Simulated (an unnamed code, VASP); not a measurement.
**Two plane-wave programs on Ti2Ge**

File INCAR:

```
SYSTEM = Ti2Ge
PREC     = Accurate       ! precision mode
ENCUT    = 620            ! plane-wave cutoff, eV
EDIFF    = 1E-6           ! SCF threshold, eV
ISMEAR   = 0              ! smearing method
SIGMA    = 0.1            ! smearing width, eV
LREAL    = .False.        ! projectors in reciprocal space
LASPH    = .True.         ! aspherical terms in the spheres
NELM     = 300            ! most SCF steps
ALGO     = All            ! electronic algorithm
ISIF     = 2              ! what is computed and relaxed
LWAVE    = .False.        ! write WAVECAR
LCHARG   = .False.        ! write CHGCAR
GGA      = PE             ! functional
NBANDS   = 26             ! bands
GGA_COMPAT= .False.      
ISEARCH  = 1            
KPAR     = 4
```

KPOINTS

```
Automatic mesh
0
Gamma
  6 6 6
  0 0 0
```

POSCAR

```
Ti2Ge
1.0
    0.0000000000      3.0714740000      3.0714740000
    3.0714740000      0.0000000000      3.0714740000
    3.0714740000      3.0714740000      0.0000000000
Ti Ge
2 1
Direct
    0.7500000000      0.7500000000      0.7500000000
    0.2500000000      0.2500000000      0.2500000000
    0.0000000000      0.0000000000      0.0000000000
```

Input for the unnamed code:

```yaml
crystal:
  lattice:
    - [0.0, 3.071474, 3.071474]
    - [3.071474, 0.0, 3.071474]
    - [3.071474, 3.071474, 0.0]
  atoms:
    - { symbol: Ti, position: [0.75, 0.75, 0.75] }
    - { symbol: Ti, position: [0.25, 0.25, 0.25] }
    - { symbol: Ge, position: [0.0, 0.0, 0.0] }
basis:
  ecutwfc: 420
kpoints:
  mp_grid: { grid: [6, 6, 6] }
hamiltonian:
  xc: pbe
scf:
  occupations: { method: gaussian, width: 0.1 }
  lower_state_search: "off"
output:
  forces: true
  stress: true
  eigenvalues: true
```

Change from the starting cell: species swapped into the Mg2Ge type (Fm-3m, No. 225).

Alike in both runs: task single point; functional PBE; k mesh 6 × 6 × 6; occupations gaussian, width 0.1 eV; no spin polarisation.

|  | VASP | unnamed code |
| --- | --- | --- |
| version | VASP 6.6.1 | unnamed code |
| potentials or method | VASP PAW PBE potentials, release 64 (Ti_sv, Ge_d) | scalar-relativistic, plane waves, PAW |
| plane-wave cutoff (eV) | 620 | 420 |
| valence electrons in the cell | 38 | 38 |

The unnamed code gave:

| Property | Result |
| --- | --- |
| gap on the k mesh at the Fermi level (eV) | none |
| pressure (GPa) | -4.8 |

Task: What did VASP give for the same quantities?

Result: gap on the k mesh at the Fermi level (eV): none; pressure (GPa): -4.7.

A gap of «none» marks a metal or a gap that the smearing closes.

Run times:

- unnamed code: 1.1 s of wall time on 1 thread of an Intel Xeon Platinum 8488C (Sapphire Rapids), started by `dft run input.yaml --threads 1 --pin off --max-ram 2560MiB --backend cpu --events-out ev --progress --plain --runs-dir out`.

Each run was timed once on a host shared with other jobs, which can slow it. A time includes anything else that the run computed. The unnamed code was a development build.
